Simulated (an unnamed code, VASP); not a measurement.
BaS in VASP and in the unnamed code

Contents of INCAR:

```
SYSTEM = BaS
PREC = Accurate
ENCUT = 520
EDIFF = 1E-6
ISMEAR = -1
SIGMA = 0.02
LREAL = .False.
LASPH = .True.
NELM = 60
ALGO = Normal
ISIF = 2
LWAVE = .False.
LCHARG = .False.
GGA = PE
NBANDS = 15
```

The input KPOINTS:

```
regular mesh
0
Gamma
  8 8 8
  0 0 0
```

File POSCAR:

```
BaS
1.0
    0.0000000000      3.2043605431      3.2043605431
    3.2043605431      0.0000000000      3.2043605431
    3.2043605431      3.2043605431      0.0000000000
Ba S
1 1
Direct
    0.0000000000      0.0000000000      0.0000000000
    0.5000000000      0.5000000000      0.5000000000
```

Input for the unnamed code:

```yaml
crystal:
  lattice:
    - [0.0, 3.2043605431, 3.2043605431]
    - [3.2043605431, 0.0, 3.2043605431]
    - [3.2043605431, 3.2043605431, 0.0]
  atoms:
    - { symbol: Ba, position: [0.0, 0.0, 0.0] }
    - { symbol: S, position: [0.5, 0.5, 0.5] }
kpoints:
  mp_grid: { grid: [8, 8, 8] }
  band_path:
    path:
      - [0.0, 0.0, 0.0]
      - [0.5, 0.0, 0.5]
      - [0.625, 0.25, 0.625]
      - [0.375, 0.375, 0.75]
      - [0.0, 0.0, 0.0]
      - [0.5, 0.5, 0.5]
      - [0.5, 0.25, 0.75]
      - [0.5, 0.0, 0.5]
    npoints: 5
scf:
  occupations: { method: fermi_dirac, width: 0.02 }
hamiltonian:
  xc: pbe
  pseudopotentials: { kind: all_electron, lapw: { basis_error: 0.00025 } }
output:
  forces: true
  stress: true
  eigenvalues: true
```

Change from the starting cell: volume scaled by 1.01.

Alike in both runs: task single point; functional PBE; k mesh 8 × 8 × 8; occupations fermi-dirac, width 0.02 eV; no spin polarisation.

```csv
,VASP,unnamed code
version,VASP 6.6.1,unnamed code
potentials or method,"VASP PAW PBE potentials, release 64 (Ba_sv, S), cutoff 520 eV","all-electron LAPW, scalar-relativistic"
```

```tsv
	VASP	unnamed code	unnamed code less VASP
gap on the k mesh at the Fermi level (eV)	2.12	2.22	+0.097
pressure (GPa)	1.0	0.4	-0.57
```

The unnamed code ran all-electron here, and VASP with PAW potentials.

Neither program's run includes spin-orbit coupling.

Cost of the runs:

- unnamed code: 7.8 s of wall time on 1 thread of an Intel Xeon Platinum 8488C (Sapphire Rapids), started by `dft run input.yaml --threads 1 --pin off --max-ram 3072MiB --backend cpu --events-out ev --progress --plain --runs-dir out`.

Each time is that of a single run on a host shared with other jobs, which can slow it. A time includes anything else that the run computed. The unnamed code was a development build.
